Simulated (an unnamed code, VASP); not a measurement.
## One calculation of AlNi, two programs

```
Ni Al
1.0
     2.86000    0.00000    0.00000
     0.00000    2.86000    0.00000
     0.00000    0.00000    2.86000
Ni Al
1 1
Direct
  0.00000 0.00000 0.00000
  0.50000 0.50000 0.50000
```

Alike in both runs: task single point; functional LDA; k mesh 6 × 6 × 6; occupations gaussian, width 0.1 eV; no spin polarisation.

```csv
,VASP,unnamed code
version,VASP 6.6.1,unnamed code
potentials or method,"VASP PAW LDA potentials, release 64 (Ni, Al), cutoff 600 eV","scalar-relativistic, plane waves, PAW"
valence electrons in the cell,13,21
```

```csv
,VASP,unnamed code,unnamed code less VASP
gap on the k mesh at the Fermi level (eV),none,none,-
pressure (GPa),-4.4,-4.9,-0.42
```

LDA's correlation is that of Perdew and Zunger in VASP and of Perdew and Wang (1992) in the unnamed code. A gap of «none» marks a metal or a gap that the smearing closes. VASP's potentials hold 13 valence electrons a cell and the unnamed code's 21, so a difference there can come from the potentials and not from the codes.

The k mesh is coarse, so the values compare programs but aren't converged.

Time and hardware:

|  | VASP | unnamed code |
| --- | --- | --- |
| wall time | not given | 0.41 s |
| run on | 1 core | 4 threads |
| processor | Intel Xeon 8259CL | Intel Xeon Platinum 8488C (Sapphire Rapids) |
| launch command | `mpirun -np 1 vasp_std > vasp.out` | `dft run input.yaml --threads 4 --pin off --max-ram 11264MiB --backend cpu --events-out ev --progress --plain --runs-dir out` |

Each run was timed once on a shared host, so it is rough. A time includes anything else that the run computed. The unnamed code was a development build.
